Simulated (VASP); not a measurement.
Here is a VASP 6.6.1 calculation.

The input INCAR:

```
PREC = Accurate
ENCUT = 400
EDIFF = 1E-6
ISMEAR = 0
SIGMA = 0.005
LREAL = False
LASPH = True
NELM = 120
ALGO = Normal
ISIF = 2
LWAVE = False
LCHARG = False
GGA = PE
IVDW = 12
NBANDS = 29
GGA_COMPAT = False
NELMDL = -8
```

Contents of KPOINTS:

```
regular mesh
0
Gamma
  1 1 1
```

The input POSCAR:

```
SnCl4
1.0
   14.2077045379      0.0000000000      0.0000000000
    0.0000000000     14.7077045379      0.0000000000
    0.0000000000      0.0000000000     15.2077045379
Sn Cl
1 4
Direct
    0.5026476246      0.5043313127      0.5007807703
    0.5365364255      0.3680992888      0.5703401413
    0.6233992798      0.6069653631      0.5257375383
    0.3631054748      0.5627591175      0.5556906339
    0.4872478452      0.4797016578      0.3509946063
```

Potentials or basis: VASP PAW PBE potentials, release 64 (Sn_d, Cl).

The run is started by

```console
$ cat potpaw_PBE.64/Sn_d/POTCAR potpaw_PBE.64/Cl/POTCAR > POTCAR
$ mpirun -np 1 vasp_gam > vasp.out
```

Question: Estimate the largest force.

Answer: 0.035 eV/Å.

Question: Estimate the gap between the frontier levels.

Answer: 3.98 eV.

Question: Estimate the dispersion energy per atom.

Answer: -0.042 eV.

Forces in eV/Å, atoms in the order of the input:
```
Sn  -0.005  0.004 -0.011
Cl  -0.005  0.026 -0.012
Cl  -0.021 -0.022 -0.003
Cl   0.027 -0.012 -0.008
Cl   0.005  0.004  0.035
```

Caveat: spin-orbit coupling is left out, which moves the levels of the heavy elements.

Run time: the PBE+D3(BJ) single point behind this (5 atoms in its input) took 1.8 min of wall time on one MPI rank of Intel Xeon 8481C. The host was shared, so the time is rough.
